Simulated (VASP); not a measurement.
# Ga15CuHN16 (a cell with a defect) in VASP: a series of runs, part 2 of 2

VASP 6.6.1.

**4. Single point, PBE**

Contents of INCAR:

```
SYSTEM = Ga15CuHN16
PREC     = Accurate       ! precision mode
ENCUT    = 520            ! plane-wave cutoff, eV
EDIFF    = 1E-6           ! SCF threshold, eV
ISMEAR   = 0              ! smearing method
SIGMA    = 0.01           ! smearing width, eV
LREAL    = Auto         
LASPH    = .TRUE.         ! aspherical terms in the spheres
NELM     = 120            ! most SCF steps
ALGO     = Normal         ! electronic algorithm
ISIF     = 2              ! what is computed and relaxed
LWAVE    = .FALSE.        ! write WAVECAR
LCHARG   = .FALSE.        ! write CHGCAR
GGA      = PE             ! functional
NBANDS   = 166            ! bands
NELECT   = 288.0        
GGA_COMPAT= .FALSE.      
ISYM     = -1
```

Contents of KPOINTS:

```
explicit points
1
Reciprocal
  0.25000000   0.25000000   0.25000000 1
```

Contents of POSCAR:

```
Ga15CuHN16
1.0
    6.4372426918      0.0000000000      0.0000000000
   -3.2186213459      5.5748157015      0.0000000000
    0.0000000000      0.0000000000     10.4870679887
Ga N Cu H
15 16 1 1
Direct
    0.3488879893      0.1738251823      0.2432397207
    0.1608548478      0.3433189796      0.5027137174
    0.3357122203      0.1669320907      0.7491065195
    0.1677531295      0.3367691216      0.9996266336
    0.3383568155      0.6691386132      0.2491732704
    0.1566041825      0.8140907043      0.5038912805
    0.3372106793      0.6673635019      0.7500932795
    0.1674744366      0.8361291897      0.9991607364
    0.8395037516      0.1702371062      0.2523874606
    0.8319552005      0.1668945100      0.7491078485
    0.6691700425      0.3371223355      0.9960672847
    0.8379482627      0.6696537266      0.2502053209
    0.6702726663      0.8408949354      0.4978153569
    0.8302011968      0.6625027500      0.7494708092
    0.6685314904      0.8377113306      1.0003925617
    0.2709348519      0.1335038092      0.4253085663
    0.1738923046      0.3379183242      0.1863848696
    0.3326136241      0.1686873416      0.9396507379
    0.1677130628      0.3339256909      0.6901554251
    0.3361186702      0.6693910195      0.4376425342
    0.1731472221      0.8360223243      0.1859336840
    0.3355306427      0.6699863751      0.9379717725
    0.1664945491      0.8318229186      0.6915991551
    0.8352226185      0.1667563351      0.4356535509
    0.6772250723      0.3386728461      0.1845672147
    0.8364650524      0.1686944504      0.9391622068
    0.6648389946      0.3311104418      0.7021044592
    0.8349449764      0.6835922596      0.4319096577
    0.6700192341      0.8366744817      0.1868053744
    0.8354752510      0.6723701188      0.9397080843
    0.6685936722      0.8344435658      0.6884496444
    0.7154304089      0.3692258877      0.5151553019
    0.0904289694      0.0409807704      0.3951221231
```

Potentials or basis: VASP PAW PBE potentials, release 64 (Ga_d, N, Cu, H).

On the command line:

```sh
$ cat potpaw_PBE.64/Ga_d/POTCAR potpaw_PBE.64/N/POTCAR potpaw_PBE.64/Cu/POTCAR potpaw_PBE.64/H/POTCAR > POTCAR
$ mpirun -np 1 vasp_std > vasp.out
```

OUTCAR:

```text
SYSTEM = Ga15CuHN16
   PREC = Accurate
   ENCUT = 520
   EDIFF = 1E-6
   ISMEAR = 0
   LREAL = Auto
   LASPH = .TRUE.
   NELM = 120
   ISIF = 2
   GGA = PE
   NELECT = 288.0
   ISYM = -1

 ion  position               nearest neighbor table
   1  0.349  0.174  0.243-  25 1.93  16 1.96  21 1.98  17 1.98
   2  0.161  0.343  0.503-  20 1.94  24 1.95  19 1.97  16 1.99
   3  0.336  0.167  0.749-  27 1.90  23 1.96  19 1.97  18 2.00
   4  0.168  0.337  1.000-  26 1.95  17 1.96  18 1.96  22 1.97
   5  0.338  0.669  0.249-  17 1.96  29 1.96  21 1.97  20 1.98
   6  0.157  0.814  0.504-  20 1.94  28 1.96  23 1.97  16 1.98  32 2.85
   7  0.337  0.667  0.750-  31 1.96  19 1.96  23 1.97  22 1.97
   8  0.167  0.836  0.999-  30 1.95  18 1.96  21 1.96  22 1.97
   9  0.840  0.170  0.252-  24 1.92  25 1.98  29 1.98  17 1.99
  10  0.832  0.167  0.749-  27 1.91  31 1.96  19 1.97  26 1.99
  11  0.669  0.337  0.996-  30 1.96  26 1.96  18 1.97  25 1.98
  12  0.838  0.670  0.250-  28 1.91  25 1.97  29 1.98  21 1.99
[... 18 lines left out ...]
  31  0.669  0.834  0.688-   7 1.96  10 1.96  14 1.97  13 2.00
  32  0.715  0.369  0.515-  28 1.97  27 1.98  24 2.00   6 2.85
  33  0.090  0.041  0.395-  16 1.06

[... 174 lines left out ...]
  band No.  band energies     occupation
      1     -11.1396      2.00000
      2     -10.5090      2.00000
      3     -10.3097      2.00000
      4     -10.2703      2.00000
      5     -10.2170      2.00000
      6     -10.1540      2.00000
[... 148 lines left out ...]
    155      10.8977      0.00000
    156      11.0062      0.00000
 [bands above 156 left out]

------------------------ aborting loop because EDIFF is reached ----------------------------------------

  FORCE on cell =-STRESS in cart. coord.  units (eV):
  Direction    XX          YY          ZZ          XY          YZ          ZX
  --------------------------------------------------------------------------------------
  -------------------------------------------------------------------------------------
  Total       14.4270737      9.9565333     21.0082244     -7.3048644     -0.6707063     -0.9148176
  in kB       61.4192279     42.3871536     89.4366347    -31.0984154     -2.8553441     -3.8945799
  external PRESSURE =      64.4143387 kB  Pullay stress =       0.0000000 kB

 VOLUME and BASIS-vectors are now :
 -----------------------------------------------------------------------------
  energy-cutoff  :      520.00
  volume of cell :      376.34
      direct lattice vectors                 reciprocal lattice vectors
     6.437242692  0.000000000  0.000000000     0.155346015  0.089689064  0.000000000
    -3.218621346  5.574815702  0.000000000     0.000000000  0.179378127  0.000000000
     0.000000000  0.000000000 10.487067989     0.000000000  0.000000000  0.095355537

 POSITION                                       TOTAL-FORCE (eV/Angst)
 -----------------------------------------------------------------------------------
      1.68640      0.96904      2.55087         0.010416      0.004013     -0.005617
     -0.06955      1.91394      5.27199         0.002121      0.004253      0.001503
      1.62377      0.93062      7.85593         0.013816      0.006758     -0.008802
     -0.00406      1.87743     10.48315        -0.005377     -0.002995     -0.000432
      0.02438      3.73032      2.61310        -0.002705      0.001273      0.006358
     -1.61215      4.53841      5.28434         0.004821     -0.008028      0.001972
[... 25 lines left out ...]
      3.41700      2.05837      5.40247        -0.030901      0.002846     -0.011151
      0.45021      0.22846      4.14367        -0.030202     -0.022317     -0.012166
 -----------------------------------------------------------------------------------
    total drift:                               -0.008299     -0.002214      0.004455

  FREE ENERGIE OF THE ION-ELECTRON SYSTEM (eV)
  ---------------------------------------------------
  free  energy   TOTEN  =      -192.6086478612 eV

  energy  without entropy=     -192.6086478612  energy(sigma->0) =     -192.60864786
```

OSZICAR:

```text
N       E                     dE             d eps       ncg     rms          rms(c)
DAV:   1     0.509168892933E+04    0.50917E+04   -0.10839E+05   348   0.320E+03
DAV:   2     0.118810889006E+04   -0.39036E+04   -0.37027E+04   332   0.952E+02
DAV:   3     0.411339936676E+00   -0.11877E+04   -0.11149E+04   380   0.330E+02
[... 12 lines left out ...]
DAV:  16    -0.192608632686E+03   -0.27432E-04   -0.32867E-04   440   0.171E-01    0.310E-02
DAV:  17    -0.192608641441E+03   -0.87554E-05   -0.11755E-04   472   0.102E-01    0.172E-02
DAV:  18    -0.192608645826E+03   -0.43846E-05   -0.58235E-05   448   0.543E-02    0.794E-03
DAV:  19    -0.192608647259E+03   -0.14337E-05   -0.21862E-05   456   0.496E-02    0.504E-03
DAV:  20    -0.192608647861E+03   -0.60187E-06   -0.82318E-06   352   0.229E-02
   1 F= -.19260865E+03 E0= -.19260865E+03  d E =-.309985E-17
```

Run time: 7.1 min. Hardware: 1 thread of Intel Xeon 8259CL, shared host; peak memory 0.46 GiB.

What came out:

```yaml
Free_energy: -192.6086 eV
Largest_force: 0.044 eV/Å
```

Forces in eV/Å, atoms in the order of the input:
```
Ga   0.010  0.004 -0.006
Ga   0.002  0.004  0.002
Ga   0.014  0.007 -0.009
Ga  -0.005 -0.003  0.000
Ga  -0.003  0.001  0.006
Ga   0.005 -0.008  0.002
Ga   0.003  0.000 -0.002
Ga  -0.002 -0.002  0.004
Ga   0.000 -0.003  0.018
Ga  -0.012  0.004 -0.002
Ga   0.003  0.001 -0.005
Ga  -0.001 -0.003  0.022
Ga   0.013  0.000 -0.014
Ga   0.002 -0.009 -0.006
Ga   0.000  0.003  0.005
N    0.026  0.033  0.011
N    0.003  0.000 -0.003
N   -0.003 -0.002  0.003
N   -0.002 -0.002  0.001
N   -0.006  0.000  0.008
N    0.000 -0.001 -0.009
N    0.002 -0.001 -0.003
N   -0.004  0.001  0.000
N    0.025 -0.013 -0.017
N   -0.004 -0.001  0.000
N    0.004  0.000  0.003
N   -0.004 -0.009  0.031
N   -0.001  0.014 -0.014
N   -0.001 -0.002 -0.009
N    0.000  0.003  0.001
N   -0.004  0.002  0.004
Cu  -0.031  0.003 -0.011
H   -0.030 -0.022 -0.012
```

Levels at points of the mesh, in eV from the Fermi level:
```tsv
k point	band 140	band 141	band 142	band 143	band 144	band 145	band 146	band 147	band 148	band 149
(0.25, 0.25, 0.25)	-1.16	-1.06	-0.95	-0.19	-0.06	2.11	2.85	3.03	3.10	3.23
```

Caveat: the cell carries a net charge on a neutralising background, which shifts energy and pressure; the cell is charged against a uniform background, so pressure and absolute levels hang on convention.
